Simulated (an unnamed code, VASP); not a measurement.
Two plane-wave programs on Se

```
Se
1.0
     5.68100    3.27993    1.47633
    -5.68100    3.27993    1.47633
     0.00000   -6.55985    1.47633
Se
6
Direct
  0.28066 0.16251 0.91818
  0.91818 0.28066 0.16251
  0.16251 0.91818 0.28066
  0.71934 0.83749 0.08182
  0.08182 0.71934 0.83749
  0.83749 0.08182 0.71934
```

Alike in both runs: task relaxation of cell and atoms; functional PBE; k mesh 4 × 4 × 4; occupations fermi-dirac, width 0.05 eV; no spin polarisation.

|  | VASP | unnamed code |
| --- | --- | --- |
| version | VASP 6.6.1 | unnamed code |
| potentials or method | VASP PAW PBE potentials, release 64 (Se), cutoff 600 eV | plane waves (420 eV) with PAW, scalar-relativistic |
| valence electrons in the cell | 36 | 96 |

```tsv
	VASP	unnamed code	unnamed code less VASP
relaxed volume (Å³/atom)	32.91	32.98	+0.069
relaxed length of the cell vector where the two differ most in proportion (Å)	6.657	6.650	-0.0074
```

VASP's potentials hold 36 valence electrons a cell and the unnamed code's 96, so a difference there can come from the potentials and not from the codes.

Noted on VASP's run: the volume moved by over 15 %.
